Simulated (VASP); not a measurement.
Input of a VASP 6.6.1 run:

File INCAR:

```
SYSTEM = SnO
PREC = Accurate
ENCUT = 520
EDIFF = 1E-7
ISMEAR = 0
SIGMA = 0.15
LREAL = .False.
LASPH = .True.
NELM = 60
ALGO = Normal
ISIF = 2
LWAVE = .False.
LCHARG = .False.
GGA = PS
NBANDS = 28
```

Contents of KPOINTS:

```
Automatic mesh
0
Gamma
  12 12 10
  0 0 0
```

Contents of POSCAR:

```
SnO
1.0
    3.8053768948      0.0000000000      0.0000000000
    0.0000000000      3.8053768948      0.0000000000
    0.0000000000      0.0000000000      4.7531851815
Sn O
2 2
Direct
   -0.0278726707      0.4721273293      0.2423986461
    0.5278726707      0.0278726707      0.7576013539
    0.0041790384     -0.0041790384      0.0000000000
    0.4958209616      0.5041790384      0.0000000000
```

Potentials or basis: VASP PAW PBE potentials, release 64 (Sn_d, O).

The run is started by

```console
$ cat potpaw_PBE.64/Sn_d/POTCAR potpaw_PBE.64/O/POTCAR > POTCAR
$ mpirun -np 1 vasp_std > vasp.out
```

What does it give for the pressure?

1.3 GPa.

Predict the largest force.

0.915 eV/Å.

Forces on the atoms (eV/Å):
```
Sn   0.614  0.614  0.289
Sn  -0.614 -0.614 -0.289
O    0.014 -0.014  0.000
O   -0.014  0.014  0.000
```

Caveat: the cell differs from its parent crystal (atoms displaced along a vibrational mode); the PAW data sets were made with another functional, which shifts forces and pressure a little.

Run time: the PBEsol single point behind this (4 atoms in its input) took 4 min of wall time on one MPI rank of Intel Xeon 6975P-C (Granite Rapids). The host was shared with other jobs, which can slow a run.
